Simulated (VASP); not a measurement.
# AlGa2 (P-1) in VASP: single point with PBE

Aim: the single point of AlGa2 with PBE.

All numbers are computed with VASP 6.6.1; they aren't measurements. Logs are shortened: lines on timing, memory, paths and dates and some standing lists are left out, and cuts for length are marked.

### Step 1. The cell of the first run

The typed cell holds 6 atoms: a = 4.530 Å, b = 4.524 Å, c = 7.231 Å, α = 74.57°, β = 73.55°, γ = 59.59°.

### Step 2. Single point, PBE

INCAR reads:

```
SYSTEM = AlGa2
  PREC = Accurate
  ENCUT = 520
  EDIFF = 1E-6
  ISMEAR = 0
  SIGMA = 0.2
  LREAL = .False.
  LASPH = .True.
  NELM = 80
  ALGO = Fast
  ISIF = 2
  LWAVE = .False.
  LCHARG = .False.
  GGA = PE
  NBANDS = 38
```

KPOINTS reads:

```
regular mesh
0
Gamma
  6 6 6
  0 0 0
```

POSCAR reads:

```
AlGa2
1.0
   -0.0520732218     -3.2375683451     -3.1679140429
   -3.2544806000     -0.0777174945     -3.1411946575
    2.9756786256      2.8854419240     -5.9249904726
Al Ga
2 4
Direct
    1.0215736779      0.9756910789     -0.0010000177
    0.4784182815      0.5243090235      0.5010049172
    0.6511746668      0.6178889231      0.1108584974
    0.1134003048      0.1616394159      0.6105024039
    0.8488106911      0.8821215716      0.3891458935
    0.3866223778      0.3383499868      0.8894883056
```

Potentials or basis: VASP PAW PBE potentials, release 64 (Al, Ga_d).

The run is started by

```console
cat potpaw_PBE.64/Al/POTCAR potpaw_PBE.64/Ga_d/POTCAR > POTCAR
mpirun -np 1 vasp_std > vasp.out
```

OUTCAR:

```text
SYSTEM = AlGa2
   PREC = Accurate
   ENCUT = 520
   EDIFF = 1E-6
   ISMEAR = 0
   LREAL = .False.
   LASPH = .True.
   NELM = 80
   ISIF = 2
   GGA = PE

 ion  position               nearest neighbor table
   1  0.022  0.976  0.999-   5 2.68   4 2.68   6 2.71   3 2.71   6 2.71   3 2.72   6 2.72   3 2.73

   2  0.478  0.524  0.501-   3 2.68   6 2.68   4 2.71   5 2.71   4 2.71   5 2.72   4 2.72   5 2.73

   3  0.651  0.618  0.111-   2 2.68   1 2.71   1 2.72   1 2.73
   4  0.113  0.162  0.611-   1 2.68   2 2.71   2 2.71   2 2.72
   5  0.849  0.882  0.389-   1 2.68   2 2.71   2 2.72   2 2.73
   6  0.387  0.338  0.889-   2 2.68   1 2.71   1 2.71   1 2.72

  Warning from LATTYP: Got some problem with cell dimensions!
  Tried to take original basis but could not verify dimensions!
  LATTYP: Found a triclinic cell.
 ALAT       =     4.5299271289
 B/A-ratio  =     0.9931673939
 C/A-ratio  =     1.5962513879
 COS(alpha) =     0.0175238903
 COS(beta)  =     0.2831006361
 COS(gamma) =     0.4979441445

  Lattice vectors:

 A1 = (   0.0520732218,   3.2375683451,   3.1679140429)
 A2 = (  -3.2024073782,   3.1598508506,   0.0267193854)
 A3 = (  -2.9756786256,  -2.8854419240,   5.9249904726)

Analysis of symmetry for initial positions (statically):
=====================================================================
 Subroutine PRICEL returns:
 Original cell was already a primitive cell.

 Routine SETGRP: Setting up the symmetry group for a
 triclinic supercell.

 Subroutine GETGRP returns: Found  1 space group operations
 (whereof  1 operations were pure point group operations)
 out of a pool of  2 trial point group operations.

The static configuration has the point symmetry C_1 .

Analysis of symmetry for dynamics (positions and initial velocities):
=====================================================================
 Subroutine PRICEL returns:
 Original cell was already a primitive cell.

 Routine SETGRP: Setting up the symmetry group for a
 triclinic supercell.

 Subroutine GETGRP returns: Found  1 space group operations
 (whereof  1 operations were pure point group operations)
 out of a pool of  2 trial point group operations.

The dynamic configuration has the point symmetry C_1 .

 Subroutine INISYM returns: Found  1 space group operations
 (whereof  1 operations are pure point group operations),
 and found     1 'primitive' translations

----------------------------------------------------------------------------------------

                                     Primitive cell

  volume of cell :     121.2115

  direct lattice vectors                    reciprocal lattice vectors
    -0.052073222 -3.237568345 -3.167914043     0.078575129 -0.236198293 -0.075565037
    -3.254480600 -0.077717494 -3.141194657    -0.233669171  0.080316030 -0.078240989
     2.975678626  2.885441924 -5.924990473     0.081870359  0.083707747 -0.086894026

  length of vectors
     4.529927129  4.523802368  7.230902466     0.260141806  0.259178700  0.145809172

  position of ions in fractional coordinates (direct lattice)
     0.021573678  0.975691079  0.998999982
     0.478418281  0.524309024  0.501004917
     0.651174667  0.617888923  0.110858497
     0.113400305  0.161639416  0.610502404
     0.848810691  0.882121572  0.389145894
     0.386622378  0.338349987  0.889488306

  ion indices of the primitive-cell ions
   primitive index   ion index
                 1           1
                 2           2
                 3           3
                 4           4
                 5           5
                 6           6

----------------------------------------------------------------------------------------

 KPOINTS: regular mesh

Automatic generation of k-mesh.
 Grid dimensions read from file:
 generate k-points for:    6    6    6

 Generating k-lattice:

  Cartesian coordinates                     Fractional coordinates (reciprocal lattice)
     0.013095855 -0.039366382 -0.012594173     0.166666667 -0.000000000  0.000000000
    -0.038944862  0.013386005 -0.013040165    -0.000000000  0.166666667 -0.000000000
     0.013645060  0.013951291 -0.014482338     0.000000000 -0.000000000  0.166666667

  Length of vectors
     0.043356968  0.043196450  0.024301529

  Shift w.r.t. Gamma in fractional coordinates (k-lattice)
     0.000000000  0.000000000  0.000000000

 Subroutine IBZKPT returns following result:
 ===========================================

 Found    112 irreducible k-points:

 Following reciprocal coordinates:
            Coordinates               Weight
  0.000000  0.000000  0.000000      1.000000
  0.166667  0.000000  0.000000      2.000000
  0.333333 -0.000000  0.000000      2.000000
  0.500000 -0.000000  0.000000      1.000000
  0.000000  0.166667  0.000000      2.000000
  0.166667  0.166667 -0.000000      2.000000
[... 16 lines left out ...]
  0.333333 -0.000000  0.166667      2.000000
  0.500000  0.000000  0.166667      2.000000
 [... further k-points ...]
   k-points           NKPTS =    112   k-points in BZ     NKDIM =    112   number of bands    NBANDS=     38
   number of dos      NEDOS =    301   number of ions     NIONS =      6
   total plane-waves  NPLWV =  69984
   dimension x,y,z NGX =    36 NGY =   36 NGZ =   54
   dimension x,y,z NGXF=    72 NGYF=   72 NGZF=  108
   ions per type =               2   4
   NGX,Y,Z   is equivalent  to a cutoff of  13.21, 13.23, 12.42 a.u.
   NGXF,Y,Z  is equivalent  to a cutoff of  26.42, 26.46, 24.83 a.u.
 SYSTEM =  AlGa2
   PREC   = accura    normal or accurate (medium, high low for compatibility)
   ISTART =      0    job   : 0-new  1-cont  2-samecut
   ICHARG =      2    charge: 1-file 2-atom 10-const
   ISPIN  =      1    spin polarized calculation?
   LNONCOLLINEAR =      F non collinear calculations
   LSORBIT =      F    spin-orbit coupling
   LASPH  =      T    aspherical Exc in radial PAW
   ENCUT  =  520.0 eV  38.22 Ry    6.18 a.u.   8.42  8.41 13.44*2*pi/ulx,y,z
   NELM   =     80;   NELMIN=  2; NELMDL= -5     # of ELM steps
   EDIFF  = 0.1E-05   stopping-criterion for ELM
   LREAL  =      F    real-space projection
   EDIFFG = 0.1E-04   stopping-criterion for IOM
   NSW    =      0    number of steps for IOM
   IBRION =     -1    ionic relax: 0-MD 1-quasi-New 2-CG
   NFREE  =      0    steps in history (QN), initial steepest desc. (CG)
   ISIF   =      2    stress and relaxation
   ISYM   =      2    0-nonsym 1-usesym 2-fastsym
   POTIM  = 0.5000    time-step for ionic-motion
   TEBEG  =    0.0;   TEEND  =   0.0 temperature during run
   PSTRESS=    0.0 pullay stress
   NELECT =      58.0000    total number of electrons
   NUPDOWN=      -1.0000    fix difference up-down
   EMIN   =  10.00;   EMAX   =-10.00  energy-range for DOS
   EFERMI =   0.00;   METHOD = LEGACY
   ISMEAR =     0;   SIGMA  =   0.20  broadening in eV -4-tet -1-fermi 0-gaus
   EFERMI_NEDOS =   21; number of points for ismear=-14 and -15
   IALGO  =     68    algorithm
   IMIX   =      4    mixing-type and parameters
     AMIX     =   0.40;   BMIX     =  1.00
     AMIX_MAG =   1.60;   BMIX_MAG =  1.00
  volume/ion in A,a.u.               =      20.20       136.33
  Fermi-wavevector in a.u.,A,eV,Ry     =   1.280470  2.419738 22.308172  1.639604
  Thomas-Fermi vector in A             =   2.412896
   LORBIT       =      0    0 simple, 1 ext, 2 COOP (PROOUT), +10 PAW based schemes
   GGA     = PE    functional components
   LHFCALC =     F    Hartree Fock is set to
   AEXX    =    0.0000 exact exchange contribution
   IVDW    =     0    specifies the selected vdW correction
   LEPSILON=     F    determine dielectric tensor
   LRPA    =     F    only Hartree local field effects (RPA)
 non-spin polarized calculation
 RMM-DIIS sequential band-by-band and
 Gauss-broadening in eV      SIGMA  =   0.20
  energy-cutoff  :      520.00
  volume of cell :      121.21
 maximum number of plane-waves:      3297
 NGX is ok and might be reduce to    36
   NGX = 17   NGY = 17   NGZ = 27

 number of electron      58.0000016 magnetization

 Free energy of the ion-electron system (eV)
  ---------------------------------------------------
  ext. energy  EPLUGINS =         0.00000000
  ---------------------------------------------------
  free energy    TOTEN  =       -18.85478936 eV

  energy without entropy =      -18.80781111  energy(sigma->0) =      -18.83130023

 E-fermi :   5.0620     XC(G=0): -10.0949

 val. band max:        5.0510828737   @ k =   0.3333   0.1667   0.5000
 cond. band min:       5.0687811477   @ k =   0.1667  -0.0000   0.5000
 fundamental gap:      0.0176982740
 Fermi energy:         5.0620233631

 k-point     1 :       0.0000    0.0000    0.0000
  band No.  band energies     occupation
      1      -9.8141      2.00000
      2      -9.8064      2.00000
      3      -9.7764      2.00000
      4      -9.7752      2.00000
      5      -9.7627      2.00000
      6      -9.7278      2.00000
[... 30 lines left out ...]
     37       8.6757      0.00000
     38      10.7375      0.00000

 k-point     2 :       0.1667    0.0000    0.0000
  band No.  band energies     occupation
      1      -9.8063      2.00000
      2      -9.7911      2.00000
      3      -9.7739      2.00000
      4      -9.7628      2.00000
      5      -9.7515      2.00000
      6      -9.7478      2.00000
[... 30 lines left out ...]
     37       9.2034      0.00000
     38      10.0391      0.00000

 k-point     3 :       0.3333   -0.0000    0.0000
  band No.  band energies     occupation
      1      -9.7914      2.00000
      2      -9.7721      2.00000
      3      -9.7632      2.00000
      4      -9.7579      2.00000
      5      -9.7472      2.00000
      6      -9.7362      2.00000
[... 30 lines left out ...]
     37      10.1798      0.00000
[... 781 lines left out ...]
 k-point    23 :       0.3333   -0.0000    0.1667
  band No.  band energies     occupation
      1      -9.7787      2.00000
      2      -9.7768      2.00000
      3      -9.7650      2.00000
      4      -9.7576      2.00000
      5      -9.7556      2.00000
      6      -9.7404      2.00000
[... 30 lines left out ...]
     37      10.3130      0.00000
     38      10.9403      0.00000

 k-point    24 :       0.5000    0.0000    0.1667
  band No.  band energies     occupation
      1      -9.7889      2.00000
      2      -9.7796      2.00000
      3      -9.7565      2.00000
      4      -9.7459      2.00000
      5      -9.7311      2.00000
      6      -9.7211      2.00000
[... 30 lines left out ...]
     37      10.9268      0.00000
     38      12.5967      0.00000

 [... further k-points ...]

------------------------ aborting loop because EDIFF is reached ----------------------------------------

  FORCE on cell =-STRESS in cart. coord.  units (eV):
  Direction    XX          YY          ZZ          XY          YZ          ZX
  --------------------------------------------------------------------------------------
  -------------------------------------------------------------------------------------
  Total       -0.0664847      0.0807571      0.0452500      0.0528788     -0.0156489      0.0340091
  in kB       -0.8787965      1.0674496      0.5981156      0.6989531     -0.2068479      0.4495331
  external PRESSURE =       0.2622562 kB  Pullay stress =       0.0000000 kB

 VOLUME and BASIS-vectors are now :
 -----------------------------------------------------------------------------
  energy-cutoff  :      520.00
  volume of cell :      121.21
      direct lattice vectors                 reciprocal lattice vectors
    -0.052073222 -3.237568345 -3.167914043     0.078575129 -0.236198293 -0.075565037
    -3.254480600 -0.077717494 -3.141194657    -0.233669171  0.080316030 -0.078240989
     2.975678626  2.885441924 -5.924990473     0.081870359  0.083707747 -0.086894026

 POSITION                                       TOTAL-FORCE (eV/Angst)
 -----------------------------------------------------------------------------------
     -0.20379      2.73688     -9.05224        -0.000714      0.000363     -0.001471
     -0.24044     -0.14404     -6.13099         0.000609     -0.000611      0.001499
     -1.71494     -1.83637     -4.66061         0.007165     -0.002538     -0.004868
      1.28470      1.38187     -4.48420        -0.001709     -0.005050     -0.003032
     -1.75707     -1.69378     -7.76556        -0.007083      0.002343      0.004935
      1.52555      1.28855     -7.55782         0.001732      0.005493      0.002937
 -----------------------------------------------------------------------------------
    total drift:                                0.000004      0.000021     -0.000009

  FREE ENERGIE OF THE ION-ELECTRON SYSTEM (eV)
  ---------------------------------------------------
  free  energy   TOTEN  =       -18.8547893583 eV

  energy  without entropy=      -18.8078111105  energy(sigma->0) =      -18.83130023
```

It took 14 min on 1 thread of AMD EPYC 7R43 (Zen 3), shared host; peak memory 0.49 GiB.

What came out:

| Quantity | Value |
| --- | --- |
| Free energy | -18.8548 eV |
| Pressure | 0.0 GPa |
| Largest force | 0.009 eV/Å |
| Band gap on the k mesh | zero (bands 29 and 30 overlap by 2.04 eV) |

Forces on the atoms (eV/Å):
```
Al  -0.001  0.000 -0.001
Al   0.001 -0.001  0.001
Ga   0.007 -0.003 -0.005
Ga  -0.002 -0.005 -0.003
Ga  -0.007  0.002  0.005
Ga   0.002  0.005  0.003
```

Stress tensor (GPa, compression positive):
```
-0.09  0.07  0.04
 0.07  0.11 -0.02
 0.04 -0.02  0.06
```
